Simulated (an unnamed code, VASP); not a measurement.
One calculation of Hf2ClO4, two programs

The input INCAR:

```
PREC     = Accurate       # precision mode
ENCUT    = 520            # plane-wave cutoff, eV
EDIFF    = 1E-6           # SCF threshold, eV
ISMEAR   = 0              # smearing method
SIGMA    = 0.05           # smearing width, eV
LREAL    = False          # projectors in reciprocal space
LASPH    = True           # aspherical terms in the spheres
NELM     = 200            # most SCF steps
ALGO     = Normal         # electronic algorithm
ISIF     = 2              # what is computed and relaxed
LWAVE    = False          # write WAVECAR
LCHARG   = False          # write CHGCAR
ISPIN    = 2              # spin polarisation
MAGMOM   = 0 0 0 0 0 0 1  # initial moments
LORBIT   = 11             # projections on sites
LMAXMIX  = 4              # l up to which the mixer works
LDIPOL   = True         
IDIPOL   = 3            
DIPOL    = 0.5 0.5 0.316
GGA      = PE             # functional
IVDW     = 12             # dispersion correction
NBANDS   = 38             # bands
GGA_COMPAT= False        
NELMDL   = -8
```

Contents of KPOINTS:

```
Automatic mesh
0
Gamma
  9 9 1
```

File POSCAR:

```
Hf2ClO4
1.0
    3.5874453701      0.0000000000      0.0000000000
   -1.7937226850      3.1068188252      0.0000000000
    0.0000000000      0.0000000000     21.4612281329
O Hf Cl
4 2 1
Direct
    0.0000000000      0.0000000000      0.1863826234
    0.3333333333      0.6666666667      0.2546251504
    0.6666666667      0.3333333333      0.3182215794
    0.0000000000      0.0000000000      0.3895969085
    0.6666666667      0.3333333333      0.2205038869
    0.3333333333      0.6666666667      0.3527665830
    0.1666666667      0.3333333333      0.4921073513
```

Input for the unnamed code:

```yaml
crystal:
  lattice:
    - [3.5874453701, 0.0, 0.0]
    - [-1.793722685, 3.1068188252, 0.0]
    - [0.0, 0.0, 21.4612281329]
  atoms:
    - { symbol: O, position: [0.0, 0.0, 0.1863826234] }
    - { symbol: Hf, position: [0.6666666667, 0.3333333333, 0.2205038869] }
    - { symbol: O, position: [0.3333333333, 0.6666666667, 0.2546251504] }
    - { symbol: O, position: [0.6666666667, 0.3333333333, 0.3182215794] }
    - { symbol: Hf, position: [0.3333333333, 0.6666666667, 0.352766583] }
    - { symbol: O, position: [0.0, 0.0, 0.3895969085] }
    - { symbol: Cl, position: [0.1666666667, 0.3333333333, 0.4921073513], spin: 1.0 }
basis:
  ecutwfc: 420
kpoints:
  mp_grid: { grid: [9, 9, 1] }
hamiltonian:
  xc: pbe
  pseudopotentials: { kind: paw, paw: { folder: soft_1 } }
  dispersion: d3bj
scf:
  occupations: { method: gaussian, width: 0.05 }
output:
  forces: true
  eigenvalues: true
  populations: true
  write_density: true
  write_potential: true
  elf: true
  volumetric_format: npy
magnetization:
  spin_polarized: true
efield:
  axis: 3
  dipole_correction: true
  ramp_width: 0.04
```

Alike in both runs: task single point; functional PBE; dispersion D3(BJ); k mesh 9 × 9 × 1; occupations gaussian, width 0.05 eV; collinear spin.

```csv
,VASP,unnamed code
version,VASP 6.6.1,unnamed code
potentials or method,"VASP PAW PBE potentials, release 64 (O, Hf_pv, Cl)","scalar-relativistic, plane waves, PAW"
plane-wave cutoff (eV),520,420
valence electrons in the cell,51,83
```

```csv
,VASP,unnamed code,unnamed code less VASP
rms of the force components (eV/Å),0.382,0.394,+0.0126
net moment per atom (μB),0.14,0.14,0.000
size of the moment on the site where the two differ most (μB),0.18,0.20,+0.018
```

Site moments also hang on the region over which each program counts them. VASP's potentials hold 51 valence electrons a cell and the unnamed code's 83, so a difference there can come from the potentials and not from the codes. The unnamed code's warnings: stability check not made, xc potential rough in thin density.

Spin-orbit coupling is off throughout.

How long it took:

- unnamed code: 118 s of wall time on 1 thread of an Arm Neoverse V2, started by `dft run input.yaml --threads 1 --pin off --max-ram 3072MiB --backend cpu --events-out ev --progress --plain --runs-dir out`.

Each time is that of a single run on a shared host, so it is rough. A run may also have computed things that aren't shown. The unnamed code was a development build. These times show the scale of the cost.
